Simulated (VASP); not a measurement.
CsI: single point with HSE06

Crystal: CsI.

```
CELL_PARAMETERS angstrom
4.58091 0.22944 0.22944
0.22944 4.58091 0.22944
0.22944 0.22944 4.58091
ATOMIC_POSITIONS crystal
Cs 0.00000 0.00000 0.00000
I 0.50000 0.50000 0.50000
```

This cell differs from its parent crystal: epitaxial 111 strain -5.6%.

```json
{"Program": "VASP 6.6.1", "Task": "single point", "Functional": "HSE06", "Potentials or basis": "VASP PAW PBE potentials, release 64 (Cs_sv, I)", "Cutoff": "400 eV", "k mesh": "4 × 4 × 4", "Occupations": "gaussian, width 0.01 eV", "Spin": "no spin polarisation"}
```

```json
{
 "Pressure": "0.9 GPa",
 "Band gap on the k mesh": "4.88 eV (least direct gap 4.91 eV)"
}
```

Stress tensor (GPa, compression positive):
```
 0.93 -0.30 -0.30
-0.30  0.93 -0.30
-0.30 -0.30  0.93
```

Levels at points of the mesh, in eV from the valence-band top:
```
           k point  band 4  band 5  band 6  band 7  band 8  band 9  band 10  band 11  band 12  band 13
(0.00, 0.00, 0.00)   -7.51   -7.45   -0.11   -0.11   -0.03    4.88     5.24     5.24     8.44     8.44
(0.50, 0.00, 0.00)   -7.42   -7.38   -1.61   -0.44   -0.13    6.44     7.39     7.51     7.92     9.08
(0.50, 0.50, 0.00)   -7.84   -7.39   -0.94   -0.79    0.00    5.18     6.03     7.29     7.38    10.53
(0.50, 0.50, 0.50)   -7.70   -7.70   -1.40   -1.35   -1.35    7.55     8.37     8.68     8.68     9.60
```

Run time: 12 min on 1 thread of Intel Xeon 8259CL, on a shared host, peak memory 0.28 GiB.

Caveat: the cell differs from its parent crystal (epitaxial 111 strain -5.6%); the PAW data sets were made with another functional, which shifts forces and pressure a little; spin-orbit coupling is left out, which moves the levels of the heavy elements. A k mesh can miss the band edges.
